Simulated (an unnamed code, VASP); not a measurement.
# One calculation of Ga2SiS, two programs

```xyz
4
Lattice="3.8737 0.0000 0.0000 0.0000 3.8737 0.0000 0.0000 0.0000 5.2651" Properties=species:S:1:pos:R:3 pbc="T T T"
Ga    0.0000    0.0000    2.6325
Ga    1.9369    1.9369    0.0000
Si    1.9369    1.9369    2.6325
S     0.0000    0.0000    0.0000
```

Change from the starting cell: species swapped into the LiNdS2 type (P4/mmm, No. 123).

Alike in both runs: task relaxation of cell and atoms; functional PBE; k mesh 4 × 4 × 3; occupations gaussian, width 0.15 eV; no spin polarisation.

```csv
,VASP,unnamed code
version,VASP 6.6.1,unnamed code
potentials or method,"VASP PAW PBE potentials, release 64 (Ga_d, Si, S)","scalar-relativistic, plane waves, PAW"
plane-wave cutoff (eV),500,420
valence electrons in the cell,36,36
```

|  | VASP | unnamed code | unnamed code less VASP |
| --- | --- | --- | --- |
| gap on the k mesh at the Fermi level, each at its own relaxed structure (eV) | none | none | - |
| relaxed volume (Å³/atom) | 18.23 | 18.23 | 0.000 |
| relaxed length of the cell vector where the two differ most in proportion (Å) | 5.190 | 5.196 | +0.0060 |

A gap of «none» marks a metal or a gap that the smearing closes.

The k mesh is coarse, so the values compare programs but aren't converged.

Run times:

|  | VASP | unnamed code |
| --- | --- | --- |
| wall time | not given | 15 s |
| run on | 1 core | 1 thread |
| processor | Intel Xeon 8259CL | Intel Xeon at 2.5 GHz (Skylake/Cascade Lake) |
| launch command | `mpirun -np 1 vasp_std > vasp.out` | `dft run input.yaml --threads 1 --pin off --max-ram 2560MiB --backend cpu --events-out ev --progress --plain --runs-dir out` |

Each run was timed once on a host shared with other jobs, which can slow it. The unnamed code's time covers its whole relaxation, of 4 steps. The unnamed code was a development build. These times show the scale of the cost.
